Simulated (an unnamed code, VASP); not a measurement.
# One calculation of SiRu, two programs

```xyz
2
Lattice="2.8935 0.0000 0.0000 0.0000 2.8935 0.0000 0.0000 0.0000 2.8935" Properties=species:S:1:pos:R:3 pbc="T T T"
Si    1.4467    1.4467    1.4467
Ru    0.0000    0.0000    0.0000
```

Alike in both runs: functional LDA; k mesh 12 × 12 × 12; occupations gaussian, width 0.1 eV; no spin polarisation.

The unnamed code relaxed the structure, and its values are those at the end. VASP's run is a single point on that final structure, the one shown.

|  | VASP | unnamed code |
| --- | --- | --- |
| version | VASP 6.6.1 | unnamed code |
| potentials or method | VASP PAW LDA potentials, release 64 (Si, Ru_pv), cutoff 500 eV | scalar-relativistic, plane waves, PAW |
| valence electrons in the cell | 18 | 20 |

```tsv
	VASP	unnamed code	unnamed code less VASP
gap on the k mesh at the Fermi level (eV)	none	none	-
pressure (GPa)	0.7	0.0	-0.72
```

The unnamed code warns that its potentials were made for another functional, while VASP's fit it. LDA's correlation is that of Perdew and Zunger in VASP and of Perdew and Wang (1992) in the unnamed code. A gap of «none» marks a metal or a gap that the smearing closes. VASP's potentials hold 18 valence electrons a cell and the unnamed code's 20, so a difference there can come from the potentials and not from the codes.

Cost of the runs:

|  | unnamed code | VASP |
| --- | --- | --- |
| wall time | 4.6 s | not given |
| run on | 2 threads | 1 core |
| processor | Intel Xeon at 2.3 GHz | AMD EPYC 7R43 (Zen 3) |
| launch command | `dft run input.yaml --threads 2 --pin off --max-ram 6144MiB --backend cpu --events-out ev --progress --plain --runs-dir out` | `mpirun -np 1 vasp_std > vasp.out` |

Each run was timed once on a host shared with other jobs, which can slow it. The unnamed code's time covers its whole relaxation, of 5 steps. The unnamed code was a development build. These times show the scale of the cost.
